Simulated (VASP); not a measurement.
Set up this calculation in VASP 6.6.1, as the native input.

```
Task                   : single point
Functional             : r2SCAN
Potentials or basis    : VASP PAW PBE potentials, release 64 (As)
Cutoff                 : 520 eV
k mesh                 : 6 × 8 × 1
Occupations            : gaussian, width 0.01 eV
Spin                   : no spin polarisation
Dipole correction      : yes
Further INCAR settings : ALGO = Normal; EDIFF = 1e-06; NBANDS = 18
```

The system is As, a slab with vacuum.

```
CELL_PARAMETERS angstrom
4.80734 0.00000 0.00000
0.00000 3.63390 0.00000
0.00000 0.00000 28.27037
ATOMIC_POSITIONS crystal
As 0.07604 0.00000 0.37773
As 0.42396 0.50000 0.37773
As 0.57604 0.50000 0.29435
As 0.92396 0.00000 0.29435
```

One way to write it, as run:

POSCAR

```
As
1.0
    4.8073442379      0.0000000000      0.0000000000
    0.0000000000      3.6338990649      0.0000000000
    0.0000000000      0.0000000000     28.2703730404
As
4
Direct
    0.0760355964      0.0000000000      0.3777315128
    0.4239644036      0.5000000000      0.3777315128
    0.5760355964      0.5000000000      0.2943501740
    0.9239644036      0.0000000000      0.2943501740
```

INCAR.step1

```
SYSTEM = As
PREC     = Accurate       ! precision mode
ENCUT    = 520            ! plane-wave cutoff, eV
ISMEAR   = 0              ! smearing method
SIGMA    = 0.01           ! smearing width, eV
LREAL    = .FALSE.        ! projectors in reciprocal space
LASPH    = .TRUE.         ! aspherical terms in the spheres
NELM     = 60             ! most SCF steps
LDIPOL   = .TRUE.       
IDIPOL   = 3            
DIPOL    = 0.5 0.5 0.336
NBANDS   = 18             ! bands
GGA      = PE             ! functional
ALGO     = Normal         ! electronic algorithm
EDIFF    = 1E-4           ! SCF threshold, eV
LWAVE    = .TRUE.         ! write WAVECAR
LCHARG   = .FALSE.        ! write CHGCAR
```

INCAR.step2

```
SYSTEM = As
PREC     = Accurate       ! precision mode
ENCUT    = 520            ! plane-wave cutoff, eV
EDIFF    = 1E-6           ! SCF threshold, eV
ISMEAR   = 0              ! smearing method
SIGMA    = 0.01           ! smearing width, eV
LREAL    = .FALSE.        ! projectors in reciprocal space
LASPH    = .TRUE.         ! aspherical terms in the spheres
NELM     = 60             ! most SCF steps
ALGO     = Normal         ! electronic algorithm
ISIF     = 2              ! what is computed and relaxed
LWAVE    = .FALSE.        ! write WAVECAR
LCHARG   = .FALSE.        ! write CHGCAR
LDIPOL   = .TRUE.       
IDIPOL   = 3            
DIPOL    = 0.5 0.5 0.336
METAGGA  = R2SCAN         ! meta-GGA
LMIXTAU  = .TRUE.       
NBANDS   = 18             ! bands
ISTART   = 1
```

KPOINTS

```
Automatic mesh
0
G
  6 8 1
  0 0 0
```

Potentials or basis: VASP PAW PBE potentials, release 64 (As).

Command:

```bash
$ cat potpaw_PBE.64/As/POTCAR > POTCAR
$ cp INCAR.step1 INCAR
$ mpirun -np 1 vasp_std > vasp.out
$ cp INCAR.step2 INCAR
$ mpirun -np 1 vasp_std > vasp.out
```

Results of the run:

```json
{
  "Largest force": "0.036 eV/Å",
  "Band gap on the k mesh": "1.13 eV"
}
```

Caveat: the PAW data sets were made with another functional, which shifts forces and pressure a little.

It took 25 min on 1 thread of Intel Xeon 8259CL (shared host), peak memory 0.59 GiB.
